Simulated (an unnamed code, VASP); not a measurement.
## TaN: VASP beside the unnamed code

```
Ta N
1.0
     2.95018    0.00000    0.00000
    -1.47509    2.55493    0.00000
     0.00000    0.00000    2.89777
Ta N
1 1
Cartesian
  0.0000 1.7033 1.4489
  0.0000 0.0000 0.0000
```

Alike in both runs: task relaxation of cell and atoms; functional LDA; k mesh 18 × 18 × 14; occupations gaussian, width 0.1 eV; no spin polarisation.

|  | VASP | unnamed code |
| --- | --- | --- |
| version | VASP 6.6.1 | unnamed code |
| potentials or method | VASP PAW LDA potentials, release 64 (Ta_sv_GW, N) | scalar-relativistic, plane waves, PAW |
| plane-wave cutoff (eV) | 700 | 420 |
| valence electrons in the cell | 18 | 18 |

|  | VASP | unnamed code | unnamed code less VASP |
| --- | --- | --- | --- |
| gap on the k mesh at the Fermi level, each at its own relaxed structure (eV) | none | none | - |
| relaxed volume (Å³/atom) | 10.46 | 10.43 | -0.032 |
| relaxed length of the cell vector where the two differ most in proportion (Å) | 2.855 | 2.852 | -0.0030 |

LDA's correlation is that of Perdew and Zunger in VASP and of Perdew and Wang (1992) in the unnamed code. A gap of «none» marks a metal or a gap that the smearing closes.

Neither program's run includes spin-orbit coupling.

Cost of the runs:

|  | VASP | unnamed code |
| --- | --- | --- |
| wall time | not given | 89 s |
| run on | 1 core | 1 thread |
| processor | Intel Xeon 6975P-C (Granite Rapids) | not recorded |
| launch command | `mpirun -np 1 vasp_std > vasp.out` | `dft run input.yaml --threads 1 --pin off --max-ram 2560MiB --backend cpu --events-out ev --progress --plain --runs-dir out` |

Each run was timed once on a shared host, so it is rough. The unnamed code's time covers its whole relaxation, of 8 steps. The unnamed code was a development build. These times show the scale of the cost.
